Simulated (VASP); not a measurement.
Pt, 1 atom in the cell. The typed cell holds 1 atom: a = 2.789 Å, b = 2.738 Å, c = 2.671 Å, α = 59.09°, β = 59.74°, γ = 60.38°. 

- Program: VASP 6.6.1
- Task: single point
- Functional: r2SCAN
- Potentials or basis: VASP PAW PBE potentials, release 64 (Pt)
- Cutoff: 550 eV
- k mesh: 8 × 8 × 8, shifted
- Occupations: fermi-dirac, width 0.1 eV
- Spin: no spin polarisation
- Dipole correction: no
- Further INCAR settings: ALGO = Normal; EDIFF = 1e-06; NBANDS = 11

Potentials or basis: VASP PAW PBE potentials, release 64 (Pt).

Run with:

```sh
$ cat potpaw_PBE.64/Pt/POTCAR > POTCAR
$ cp INCAR.step1 INCAR
$ mpirun -np 1 vasp_std > vasp.out
$ cp INCAR.step2 INCAR
$ mpirun -np 1 vasp_std > vasp.out
```

Hardware: 1 thread of Intel Xeon 8481C (shared host).

Task: Estimate the wall time of this run.

Result: It took 120 s on 1 thread of Intel Xeon 8481C, with other jobs on the host, peak memory 0.18 GiB. Counts: k points 256.
